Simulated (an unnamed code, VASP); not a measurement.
One calculation of RuCl2, two programs

```
Ru Cl
1.0
     3.54969    0.00000    0.00000
    -1.77485    3.07412    0.00000
     0.00000    0.00000    5.72639
Ru Cl
1 2
Direct
  0.01354 0.00787 0.99833
  0.32007 0.66717 0.25049
  0.67105 0.33863 0.75121
```

Change from the starting cell: atoms moved at random, drawn with an rms of 0.05 Å.

Alike in both runs: task single point; functional PBE; k mesh 9 × 9 × 5; occupations fermi-dirac, width 0.05 eV; no spin polarisation.

```csv
,VASP,unnamed code
version,VASP 6.6.1,unnamed code
potentials or method,"VASP PAW PBE potentials, release 64 (Ru_pv, Cl)",unnamed-code PAW
plane-wave cutoff (eV),520,420
valence electrons in the cell,28,30
```

|  | VASP | unnamed code | unnamed code less VASP |
| --- | --- | --- | --- |
| gap on the k mesh at the Fermi level (eV) | 0.61 | 0.61 | 0.000 |
| least direct gap on the mesh (eV) | 0.82 | 0.82 | 0.000 |
| pressure (GPa) | -5.5 | -5.4 | +0.09 |
| traceless stress, the component that is largest in VASP (GPa) | -3.11 | -3.14 | -0.030 |
| rms of the force components (eV/Å) | 0.724 | 0.725 | +0.0016 |

Atom by atom the forces differ by 0.002 eV/Å (rms over components). The functional is the same, so the differences come from potentials, cutoffs and numerics. VASP's potentials hold 28 valence electrons a cell and the unnamed code's 30, so a difference there can come from the potentials and not from the codes.

Noted on the unnamed code's run: odd divisions of the mesh miss points on the zone boundary, where band edges often lie, so the gap on the mesh can be too wide.

Run times:

|  | VASP | unnamed code |
| --- | --- | --- |
| wall time | not given | 5.1 s |
| run on | 1 core | 2 threads |
| processor | AMD EPYC 7R43 (Zen 3) | Intel Xeon 6975P-C (Granite Rapids) |
| launch command | `mpirun -np 1 vasp_std > vasp.out` | `dft run input.yaml --threads 2 --pin off --max-ram 5632MiB --backend cpu --events-out ev --progress --plain --runs-dir out` |

Each run was timed once on a shared host, so it is rough. A run may also have computed things that aren't shown. The unnamed code was a development build.
